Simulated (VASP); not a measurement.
# ZrS (P1) in VASP: further runs, part 3 of 3

VASP 6.6.1. Earlier steps stand in the parts before.

## 6. Single point, r2SCAN (atoms moved at random and the cell strained at random)

Contents of POSCAR:

```
ZrS
1.0
    0.0023080796      2.5902278765      2.5784757875
    2.5712696779      0.0047062676      2.5760775994
    2.6034255351      2.6199855458     -0.0274495897
Zr S
1 1
Direct
   -0.0346920541      0.0104428030     -0.0023085666
    0.5223744442      0.4693739948      0.4883330470
```

Contents of INCAR.step1:

```
SYSTEM = ZrS
PREC     = Accurate       ! precision mode
ENCUT    = 520            ! plane-wave cutoff, eV
ISMEAR   = 0              ! smearing method
SIGMA    = 0.1            ! smearing width, eV
LREAL    = .False.        ! projectors in reciprocal space
LASPH    = .True.         ! aspherical terms in the spheres
NELM     = 60             ! most SCF steps
NBANDS   = 16             ! bands
GGA      = PE             ! functional
ALGO     = Normal         ! electronic algorithm
EDIFF    = 1E-4           ! SCF threshold, eV
LWAVE    = .True.         ! write WAVECAR
LCHARG   = .False.        ! write CHGCAR
```

Contents of INCAR.step2:

```
SYSTEM = ZrS
PREC     = Accurate       ! precision mode
ENCUT    = 520            ! plane-wave cutoff, eV
EDIFF    = 1E-6           ! SCF threshold, eV
ISMEAR   = 0              ! smearing method
SIGMA    = 0.1            ! smearing width, eV
LREAL    = .False.        ! projectors in reciprocal space
LASPH    = .True.         ! aspherical terms in the spheres
NELM     = 60             ! most SCF steps
ALGO     = Normal         ! electronic algorithm
ISIF     = 2              ! what is computed and relaxed
LWAVE    = .False.        ! write WAVECAR
LCHARG   = .False.        ! write CHGCAR
METAGGA  = R2SCAN         ! meta-GGA
LMIXTAU  = .True.       
NBANDS   = 16             ! bands
ISTART   = 1
```

Contents of KPOINTS:

```
regular mesh
0
Gamma
  10 10 10
  0 0 0
```

Potentials or basis: VASP PAW PBE potentials, release 64 (Zr_sv, S).

Run with:

```
cat potpaw_PBE.64/Zr_sv/POTCAR potpaw_PBE.64/S/POTCAR > POTCAR
cp INCAR.step1 INCAR
mpirun -np 1 vasp_std > vasp.out
cp INCAR.step2 INCAR
mpirun -np 1 vasp_std > vasp.out
```

OUTCAR:

```text
SYSTEM = ZrS
   PREC = Accurate
   ENCUT = 520
   EDIFF = 1E-6
   ISMEAR = 0
   LREAL = .False.
   LASPH = .True.
   NELM = 60
   ISIF = 2
   METAGGA = R2SCAN
   ISTART = 1

 ion  position               nearest neighbor table
   1  0.965  0.010  0.998-   2 2.46   2 2.48   2 2.56   2 2.64   2 2.72   2 2.73
   2  0.522  0.469  0.488-   1 2.46   1 2.48   1 2.56   1 2.64   1 2.72   1 2.73

  Warning from LATTYP: Got some problem with cell dimensions!
  Tried to take original basis but could not verify dimensions!
  LATTYP: Found a triclinic cell.
 ALAT       =     3.6548355867
 B/A-ratio  =     0.9958666290
 C/A-ratio  =     1.0074480859
 COS(alpha) =     0.0018468941
 COS(beta)  =     0.4931320666
 COS(gamma) =     0.5006896055

  Lattice vectors:

 A1 = (  -0.0023080796,  -2.5902278765,  -2.5784757875)
 A2 = (  -2.5712696779,  -0.0047062676,  -2.5760775994)
 A3 = (   2.6011174555,   0.0297576693,  -2.6059253772)

Analysis of symmetry for initial positions (statically):
=====================================================================
 Subroutine PRICEL returns:
 Original cell was already a primitive cell.

 Routine SETGRP: Setting up the symmetry group for a
 triclinic supercell.

[... 167 lines left out ...]

 val. band max:       11.3668162422   @ k =  -0.2000   0.5000   0.2000
 cond. band min:      11.3765075116   @ k =   0.2000   0.1000   0.3000
 fundamental gap:      0.0096912694
 Fermi energy:        11.3701154843

 k-point     1 :       0.0000    0.0000    0.0000
  band No.  band energies     occupation
      1     -40.3735      2.00000
      2     -17.6895      2.00000
      3     -17.6600      2.00000
      4     -17.6542      2.00000
      5      -5.5746      2.00000
      6       7.0567      2.00000
[... 433 lines left out ...]
      3     -17.7885      2.00000
      4     -17.7210      2.00000
      5      -4.2000      2.00000
      6       3.4229      2.00000
[... 8 lines left out ...]
     15      19.1538      0.00000
     16      19.8142      0.00000

 [... further k-points ...]

------------------------ aborting loop because EDIFF is reached ----------------------------------------

  FORCE on cell =-STRESS in cart. coord.  units (eV):
  Direction    XX          YY          ZZ          XY          YZ          ZX
  --------------------------------------------------------------------------------------
  -------------------------------------------------------------------------------------
  Total        1.6698244      1.1136397      0.7162087      0.0173609      0.0277436      0.1243428
  in kB       76.7066786     51.1572363     32.9004593      0.7975066      1.2744571      5.7119330
  external PRESSURE =      53.5881247 kB  Pullay stress =       0.0000000 kB

 VOLUME and BASIS-vectors are now :
 -----------------------------------------------------------------------------
  energy-cutoff  :      520.00
  volume of cell :       34.88
      direct lattice vectors                 reciprocal lattice vectors
     0.002308080  2.590227877  2.578475787    -0.193516478  0.194313297  0.192800311
     2.571269678  0.004706268  2.576077599     0.195731494 -0.192470475  0.193172505
     2.603425535  2.619985546 -0.027449590     0.190966936  0.189920933 -0.190957489

 POSITION                                       TOTAL-FORCE (eV/Angst)
 -----------------------------------------------------------------------------------
      2.62649      5.11435      2.48854        -0.904993      0.756981      0.282129
      2.47943      2.63470      2.54267         0.904993     -0.756981     -0.282129
 -----------------------------------------------------------------------------------
    total drift:                                0.000260      0.000536      0.000150

  FREE ENERGIE OF THE ION-ELECTRON SYSTEM (eV)
  ---------------------------------------------------
  free  energy   TOTEN  =       -33.7834360105 eV

  energy  without entropy=      -33.7783900879  energy(sigma->0) =      -33.78091305
```

OUTCAR.step1:

```text
SYSTEM = ZrS
   PREC = Accurate
   ENCUT = 520
   ISMEAR = 0
   LREAL = .False.
   LASPH = .True.
[... 684 lines left out ...]
      2.62649      5.11435      2.48854        -0.889086      0.742518      0.276696
      2.47943      2.63470      2.54267         0.889086     -0.742518     -0.276696
 -----------------------------------------------------------------------------------
    total drift:                                0.001357     -0.001369     -0.000450

  FREE ENERGIE OF THE ION-ELECTRON SYSTEM (eV)
  ---------------------------------------------------
  free  energy   TOTEN  =       -15.3096027536 eV

  energy  without entropy=      -15.3043318851  energy(sigma->0) =      -15.30696732
```

It took 12 min on 1 thread of Intel Xeon Platinum 8375C at 2.90GHz (Ice Lake), shared host; peak memory 0.38 GiB.

What came out:

```yaml
Free_energy: -33.7834 eV
Pressure: 5.4 GPa
Largest_force: 1.213 eV/Å
Band_gap_on_the_k_mesh: zero (band 9 reaches 12.83 eV, above the bottom of band 10 at 10.05 eV)
```

Forces on the atoms (eV/Å):
```
Zr  -0.905  0.757  0.282
S    0.905 -0.757 -0.282
```

Levels at points of the mesh, in eV from the Fermi level:
```
           k point  band 5  band 6  band 7  band 8  band 9  band 10  band 11  band 12  band 13  band 14
(0.00, 0.00, 0.00)  -16.94   -4.31   -4.25   -4.20   -1.59    -1.24    -1.02    -0.48    -0.33     2.60
(0.50, 0.00, 0.00)  -15.25   -8.66   -6.70   -6.57    1.46     1.63     1.95     2.32     5.66     6.13
(0.00, 0.50, 0.00)  -15.23   -8.66   -6.67   -6.51    1.37     1.59     2.00     2.18     5.50     5.73
(0.50, 0.50, 0.00)  -16.04   -6.81   -5.35   -5.09   -3.14     0.70     2.52     2.58     3.30     3.72
(0.00, 0.00, 0.50)  -15.27   -8.66   -6.46   -6.36    1.32     1.43     1.85     2.11     5.36     5.42
(0.50, 0.00, 0.50)  -16.04   -6.81   -5.27   -4.94   -3.36     0.65     2.48     2.55     3.15     3.83
(0.00, 0.50, 0.50)  -16.04   -6.76   -5.23   -5.02   -3.38     0.68     2.46     2.56     3.11     3.84
(0.50, 0.50, 0.50)  -15.23   -8.66   -6.61   -6.41    1.31     1.46     2.01     2.09     5.28     5.51
```

Caveat: the cell differs from its parent crystal (atoms moved at random and the cell strained at random); the PAW data sets were made with another functional, which shifts forces and pressure a little.

## 7. Overview

| k mesh | gap on the mesh (eV) | pressure (GPa) | largest force (eV/Å) |
| --- | --- | --- | --- |
| 1 × 1 × 1 | 0.30 | 58.1 | 15.31 |
| 2 × 2 × 2 | none | 5.3 | 4.50 |
| 4 × 4 × 4 | none | 5.2 | 1.66 |
| 6 × 6 × 6 | none | 5.6 | 1.06 |
| 10 × 10 × 10 | none | 5.4 | 1.21 |

Alike in all rows: task single point; level r2SCAN; potentials or basis VASP PAW PBE potentials, release 64 (Zr_sv, S); no spin polarisation; cell as given; cutoff (eV) 520; smearing gaussian 0.1 eV.

Caveats: some runs use coarse meshes; the PAW data sets were made with another functional, which shifts forces and pressure a little.

Total energies depend on the potentials used, so only differences within one code and one set of settings carry meaning.
